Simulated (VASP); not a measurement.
# Sc (Fd-3m) in VASP: notebook, part 2 of 2

VASP 6.6.1.

## 4. Single point, PBE

This run uses another cell than the first one, of 33.69 Å³/atom.

INCAR

```
PREC = Accurate
ENCUT = 520
EDIFF = 1E-6
ISMEAR = -1
SIGMA = 0.03
LREAL = False
LASPH = True
NELM = 60
ALGO = Normal
ISIF = 2
LWAVE = False
LCHARG = False
GGA = PE
NBANDS = 18
```

KPOINTS

```
Automatic mesh
0
Gamma
  10 10 10
```

POSCAR

```
Sc
1.0
    0.0000000000      3.2297234870      3.2297234870
    3.2297234870      0.0000000000      3.2297234870
    3.2297234870      3.2297234870      0.0000000000
Sc
2
Direct
    0.0000000000      0.0000000000      0.0000000000
    0.2500000000      0.2500000000      0.2500000000
```

Potentials or basis: VASP PAW PBE potentials, release 64 (Sc_sv).

Run with:

```
$ cat potpaw_PBE.64/Sc_sv/POTCAR > POTCAR
$ mpirun -np 1 vasp_std > vasp.out
```

OUTCAR:

```text
PREC = Accurate
   ENCUT = 520
   EDIFF = 1E-6
   ISMEAR = -1
   LREAL = False
   LASPH = True
   NELM = 60
   ISIF = 2
   GGA = PE

 ion  position               nearest neighbor table
   1  0.000  0.000  0.000-   2 2.80   2 2.80   2 2.80   2 2.80
   2  0.250  0.250  0.250-   1 2.80   1 2.80   1 2.80   1 2.80

  LATTYP: Found a face centered cubic cell.
 ALAT       =     6.4594469740

  Lattice vectors:

 A1 = (   0.0000000000,   3.2297234870,   3.2297234870)
 A2 = (   3.2297234870,   0.0000000000,   3.2297234870)
 A3 = (   3.2297234870,   3.2297234870,   0.0000000000)

Analysis of symmetry for initial positions (statically):
=====================================================================
 Subroutine PRICEL returns:
 Original cell was already a primitive cell.

 Routine SETGRP: Setting up the symmetry group for a
 face centered cubic supercell.

 Subroutine GETGRP returns: Found 48 space group operations
 (whereof 24 operations were pure point group operations)
 out of a pool of 48 trial point group operations.

The static configuration has the point symmetry T_d .
 The point group associated with its full space group is O_h .

Analysis of symmetry for dynamics (positions and initial velocities):
=====================================================================
 Subroutine PRICEL returns:
 Original cell was already a primitive cell.

 Routine SETGRP: Setting up the symmetry group for a
 face centered cubic supercell.

 Subroutine GETGRP returns: Found 48 space group operations
 (whereof 24 operations were pure point group operations)
 out of a pool of 48 trial point group operations.

The dynamic configuration has the point symmetry T_d .
 The point group associated with its full space group is O_h .

 Subroutine INISYM returns: Found 48 space group operations
 (whereof 24 operations are pure point group operations),
 and found     1 'primitive' translations

----------------------------------------------------------------------------------------

                                     Primitive cell

  volume of cell :      67.3792

  direct lattice vectors                    reciprocal lattice vectors
     0.000000000  3.229723487  3.229723487    -0.154812015  0.154812015  0.154812015
     3.229723487  0.000000000  3.229723487     0.154812015 -0.154812015  0.154812015
     3.229723487  3.229723487  0.000000000     0.154812015  0.154812015 -0.154812015

  length of vectors
     4.567518758  4.567518758  4.567518758     0.268142275  0.268142275  0.268142275

  position of ions in fractional coordinates (direct lattice)
     0.000000000  0.000000000  0.000000000
     0.250000000  0.250000000  0.250000000

  ion indices of the primitive-cell ions
   primitive index   ion index
                 1           1
                 2           2

----------------------------------------------------------------------------------------

 KPOINTS: Automatic mesh

Automatic generation of k-mesh.
 Grid dimensions read from file:
 generate k-points for:   10   10   10

 Generating k-lattice:

  Cartesian coordinates                     Fractional coordinates (reciprocal lattice)
    -0.015481201  0.015481201  0.015481201     0.100000000  0.000000000  0.000000000
     0.015481201 -0.015481201  0.015481201     0.000000000  0.100000000  0.000000000
     0.015481201  0.015481201 -0.015481201     0.000000000  0.000000000  0.100000000

  Length of vectors
     0.026814228  0.026814228  0.026814228

  Shift w.r.t. Gamma in fractional coordinates (k-lattice)
     0.000000000  0.000000000  0.000000000

 Subroutine IBZKPT returns following result:
 ===========================================

 Found     47 irreducible k-points:

 Following reciprocal coordinates:
            Coordinates               Weight
  0.000000  0.000000  0.000000      1.000000
  0.100000  0.000000  0.000000      8.000000
  0.200000  0.000000  0.000000      8.000000
  0.300000  0.000000  0.000000      8.000000
  0.400000  0.000000  0.000000      8.000000
  0.500000  0.000000  0.000000      4.000000
[... 16 lines left out ...]
  0.300000  0.300000  0.000000      6.000000
  0.400000  0.300000  0.000000     24.000000
 [... further k-points ...]
   k-points           NKPTS =     47   k-points in BZ     NKDIM =     47   number of bands    NBANDS=     18
   number of dos      NEDOS =    301   number of ions     NIONS =      2
   total plane-waves  NPLWV =  46656
   dimension x,y,z NGX =    36 NGY =   36 NGZ =   36
   dimension x,y,z NGXF=    72 NGYF=   72 NGZF=   72
   ions per type =               2
   NGX,Y,Z   is equivalent  to a cutoff of  13.10, 13.10, 13.10 a.u.
   NGXF,Y,Z  is equivalent  to a cutoff of  26.21, 26.21, 26.21 a.u.
 SYSTEM =  unknown system
   PREC   = accura    normal or accurate (medium, high low for compatibility)
   ISTART =      0    job   : 0-new  1-cont  2-samecut
   ICHARG =      2    charge: 1-file 2-atom 10-const
   ISPIN  =      1    spin polarized calculation?
   LNONCOLLINEAR =      F non collinear calculations
   LSORBIT =      F    spin-orbit coupling
   LASPH  =      T    aspherical Exc in radial PAW
   ENCUT  =  520.0 eV  38.22 Ry    6.18 a.u.   8.49  8.49  8.49*2*pi/ulx,y,z
   NELM   =     60;   NELMIN=  2; NELMDL= -5     # of ELM steps
   EDIFF  = 0.1E-05   stopping-criterion for ELM
   LREAL  =      F    real-space projection
   EDIFFG = 0.1E-04   stopping-criterion for IOM
   NSW    =      0    number of steps for IOM
   IBRION =     -1    ionic relax: 0-MD 1-quasi-New 2-CG
   NFREE  =      0    steps in history (QN), initial steepest desc. (CG)
   ISIF   =      2    stress and relaxation
   ISYM   =      2    0-nonsym 1-usesym 2-fastsym
   POTIM  = 0.5000    time-step for ionic-motion
   TEBEG  =    0.0;   TEEND  =   0.0 temperature during run
   PSTRESS=    0.0 pullay stress
   NELECT =      22.0000    total number of electrons
   NUPDOWN=      -1.0000    fix difference up-down
   EMIN   =  10.00;   EMAX   =-10.00  energy-range for DOS
   EFERMI =   0.00;   METHOD = LEGACY
   ISMEAR =    -1;   SIGMA  =   0.03  broadening in eV -4-tet -1-fermi 0-gaus
   EFERMI_NEDOS =   21; number of points for ismear=-14 and -15
   IALGO  =     38    algorithm
   IMIX   =      4    mixing-type and parameters
     AMIX     =   0.40;   BMIX     =  1.00
     AMIX_MAG =   1.60;   BMIX_MAG =  1.00
  volume/ion in A,a.u.               =      33.69       227.35
  Fermi-wavevector in a.u.,A,eV,Ry     =   1.127302  2.130292 17.290426  1.270810
  Thomas-Fermi vector in A             =   2.263988
   LORBIT       =      0    0 simple, 1 ext, 2 COOP (PROOUT), +10 PAW based schemes
   GGA     = PE    functional components
   LHFCALC =     F    Hartree Fock is set to
   AEXX    =    0.0000 exact exchange contribution
   IVDW    =     0    specifies the selected vdW correction
   LEPSILON=     F    determine dielectric tensor
   LRPA    =     F    only Hartree local field effects (RPA)
 non-spin polarized calculation
  energy-cutoff  :      520.00
  volume of cell :       67.38
 maximum number of plane-waves:      1840
 NGX is ok and might be reduce to    36
   NGX = 17   NGY = 17   NGZ = 17

 number of electron      22.0000002 magnetization

 Free energy of the ion-electron system (eV)
  ---------------------------------------------------
  ext. energy  EPLUGINS =         0.00000000
  ---------------------------------------------------
  free energy    TOTEN  =        -8.52732884 eV

  energy without entropy =       -8.51285388  energy(sigma->0) =       -8.52009136

 E-fermi :   1.8818     XC(G=0):  -8.4882

 val. band max:        1.8608076204   @ k =   0.0000   0.0000   0.0000
 cond. band min:       1.8902403105   @ k =   0.5000   0.1000   0.0000
 fundamental gap:      0.0294326902
 Fermi energy:         1.8818261136

 k-point     1 :       0.0000    0.0000    0.0000
  band No.  band energies     occupation
      1     -48.0777      2.00000
      2     -47.8468      2.00000
      3     -26.8517      2.00000
      4     -26.8517      2.00000
      5     -26.8517      2.00000
      6     -26.4386      2.00000
[... 10 lines left out ...]
     17       3.4768      0.00000
     18       5.3504      0.00000
[... 463 lines left out ...]
 k-point    24 :       0.4000    0.3000    0.0000
  band No.  band energies     occupation
      1     -48.0138      2.00000
      2     -47.9114      2.00000
      3     -26.9322      2.00000
      4     -26.9283      2.00000
      5     -26.7453      2.00000
      6     -26.5544      2.00000
[... 10 lines left out ...]
     17       4.0410      0.00000
     18       4.4518      0.00000

 [... further k-points ...]

------------------------ aborting loop because EDIFF is reached ----------------------------------------

  FORCE on cell =-STRESS in cart. coord.  units (eV):
  Direction    XX          YY          ZZ          XY          YZ          ZX
  --------------------------------------------------------------------------------------
  -------------------------------------------------------------------------------------
  Total        0.0055871      0.0055871      0.0055871      0.0000000     -0.0000000      0.0000000
  in kB        0.1328536      0.1328536      0.1328536      0.0000000     -0.0000000      0.0000000
  external PRESSURE =       0.1328536 kB  Pullay stress =       0.0000000 kB

 VOLUME and BASIS-vectors are now :
 -----------------------------------------------------------------------------
  energy-cutoff  :      520.00
  volume of cell :       67.38
      direct lattice vectors                 reciprocal lattice vectors
     0.000000000  3.229723487  3.229723487    -0.154812015  0.154812015  0.154812015
     3.229723487  0.000000000  3.229723487     0.154812015 -0.154812015  0.154812015
     3.229723487  3.229723487  0.000000000     0.154812015  0.154812015 -0.154812015

 POSITION                                       TOTAL-FORCE (eV/Angst)
 -----------------------------------------------------------------------------------
      0.00000      0.00000      0.00000        -0.000000     -0.000000     -0.000000
      1.61486      1.61486      1.61486         0.000000      0.000000      0.000000
 -----------------------------------------------------------------------------------
    total drift:                                0.000000      0.000000      0.000000

  FREE ENERGIE OF THE ION-ELECTRON SYSTEM (eV)
  ---------------------------------------------------
  free  energy   TOTEN  =        -8.5273288427 eV

  energy  without entropy=       -8.5128538821  energy(sigma->0) =       -8.52009136
```

stdout:

```text
POSCAR found type information on POSCAR Sc
 POSCAR found :  1 types and       2 ions
 scaLAPACK will be used
 LDA part: xc-table for (Slater+PW92), standard interpolation
 POSCAR, INCAR and KPOINTS ok, starting setup
 FFT: planning ... GRIDC
 FFT: planning ... GRID_SOFT
 FFT: planning ... GRID
 WAVECAR not read
 entering main loop
```

It took 74 s on 1 thread of Intel Xeon 8259CL, shared host; peak memory 0.22 GiB.

What came out:

```
Free energy            : -8.5273 eV
Pressure               : 0.0 GPa
Band gap on the k mesh : zero (bands 11 and 12 overlap by 0.55 eV)
```

Levels at points of the mesh, in eV from the Fermi level:
```csv
k point,band 7,band 8,band 9,band 10,band 11,band 12,band 13,band 14,band 15,band 16
"(0.00, 0.00, 0.00)",-28.32,-28.32,-4.11,-0.02,-0.02,0.21,0.21,0.21,1.59,1.59
"(0.50, 0.00, 0.00)",-28.27,-28.27,-1.86,-1.00,-0.06,-0.06,0.33,0.33,0.41,2.23
"(0.50, 0.50, 0.00)",-28.22,-28.22,-1.07,-1.07,-0.22,-0.22,0.44,0.44,1.65,1.65
```

## 5. The runs side by side

| cell | gap on the mesh (eV) | pressure (GPa) |
| --- | --- | --- |
| a = 4.475 Å, angles 60.0°, 2 atoms | none | 1.1 |
| a = 4.521 Å, angles 60.0°, 2 atoms | none | 0.4 |
| a = 4.568 Å, angles 60.0°, 2 atoms | none | 0.0 |

Alike in all rows: task single point; level PBE; potentials or basis VASP PAW PBE potentials, release 64 (Sc_sv); no spin polarisation; k mesh 10 × 10 × 10; cutoff (eV) 520; smearing fermi-dirac 0.03 eV.

Absolute energies hang on the potentials; compare differences alone.
